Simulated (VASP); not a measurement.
Set up this calculation in VASP 6.6.1, as the native input.

* Task: single point
* Functional: PBE
* Potentials or basis: VASP PAW PBE potentials, release 64 (Si)
* Cutoff: 520 eV
* k mesh: 2 × 2 × 2
* Occupations: gaussian, width 0.02 eV
* Spin: no spin polarisation
* Dipole correction: no
* Further INCAR settings: LREAL = Auto; ALGO = Normal; EDIFF = 1e-07; NBANDS = 48

The structure of Si (a cell with a defect) lies in POSCAR:

```
Si
1.0
    0.0000000000      5.4300000000      5.4300000000
    5.4300000000      0.0000000000      5.4300000000
    5.4300000000      5.4300000000      0.0000000000
Si
17
Direct
   -0.0026055249      0.0080918969     -0.0021062615
    0.1205856354      0.1243714549      0.1306707182
   -0.0099125230      0.0036034991      0.5027062615
    0.1203175875      0.1412601289      0.6188306630
   -0.0026079190      0.4966180479     -0.0021003683
    0.1335615101      0.6327815838      0.1008755064
    0.0105055249      0.5096928177      0.4700981584
    0.1203055249      0.6195928177      0.6188331492
    0.4942970534     -0.0064602210      0.0186255985
    0.6251384899      0.1243725599      0.1306580110
    0.5043439227      0.0035929098      0.5027100368
    0.6187990792      0.1180727440      0.6450644567
    0.5088715470      0.4966236648     -0.0021170350
    0.6251351750      0.6198351750      0.1306604052
    0.5043379374      0.4893627993      0.5027149171
    0.6420547882      0.6195728361      0.6188151934
    0.2626723757      0.7619204420      0.7134825046
```

These files were run (other wordings do the same):

INCAR

```
SYSTEM = Si
  ALGO = Normal
  EDIFF = 1E-7
  ENCUT = 520
  GGA = PE
  ISIF = 2
  ISMEAR = 0
  LASPH = .TRUE.
  LCHARG = .FALSE.
  LREAL = Auto
  LWAVE = .FALSE.
  NBANDS = 48
  NELM = 60
  PREC = Accurate
  SIGMA = 0.02
```

KPOINTS

```
k-points
0
G
  2 2 2
  0 0 0
```

Potentials or basis: VASP PAW PBE potentials, release 64 (Si).

Launch:

```bash
$ cat potpaw_PBE.64/Si/POTCAR > POTCAR
$ mpirun -np 1 vasp_std > vasp.out
```

Results of the run:

| Property | Result |
| --- | --- |
| Pressure | 5.2 GPa |
| Largest force | 0.180 eV/Å |
| Band gap on the k mesh | zero (bands 34 and 35 overlap by 0.18 eV) |

Caveat: the k points lie up to 0.50 Å⁻¹ apart.

Wall time 2.2 min on 1 thread of Intel(R) Xeon(R) 6975P-C (Granite Rapids), with other jobs on the host, peak memory 0.47 GiB.
